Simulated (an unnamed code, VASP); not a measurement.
One calculation of AgBr, two programs

```
Ag Br
1.0
     0.00000    2.87015    2.87015
     2.87015    0.00000    2.87015
     2.87015    2.87015    0.00000
Ag Br
1 1
Direct
  0.00000 0.00000 0.00000
  0.50000 0.50000 0.50000
```

Alike in both runs: functional PBEsol-based global hybrid; k mesh 4 × 4 × 4; occupations fermi-dirac, width 0.05 eV; no spin polarisation.

|  | VASP | unnamed code |
| --- | --- | --- |
| version | VASP 6.6.1 | unnamed code |
| potentials or method | VASP PAW PBE potentials, release 64 (Ag, Br) | unnamed-code PAW |
| plane-wave cutoff (eV) | 400 | 420 |
| valence electrons in the cell | 18 | 26 |
| task | single point | band structure |

The unnamed code gave:

```
gap on the k mesh at the Fermi level (eV) : 2.56
least direct gap on the mesh (eV)         : 4.41
pressure (GPa)                            : -0.7
```

Which values does VASP return?

gap on the k mesh at the Fermi level (eV): 2.58; least direct gap on the mesh (eV): 4.43; pressure (GPa): -1.1.

VASP's potentials were made for PBE, not for PBEsol-based global hybrid. VASP's potentials hold 18 valence electrons a cell and the unnamed code's 26, so a difference there can come from the potentials and not from the codes.

The k mesh is coarse, so the values compare programs but aren't converged.

How long it took:

|  | VASP | unnamed code |
| --- | --- | --- |
| wall time | not given | 70 s |
| run on | 1 core | 2 threads |
| processor | Intel Xeon 6975P-C (Granite Rapids) | Arm Neoverse V1 |
| launch command | `mpirun -np 1 vasp_std > vasp.out` | `dft run input.yaml --threads 2 --pin off --max-ram 5632MiB --backend cpu --events-out ev --progress --plain --runs-dir out` |

Each run was timed once on a shared host, so it is rough. A time includes anything else that the run computed. The unnamed code was a development build. These times show the scale of the cost.
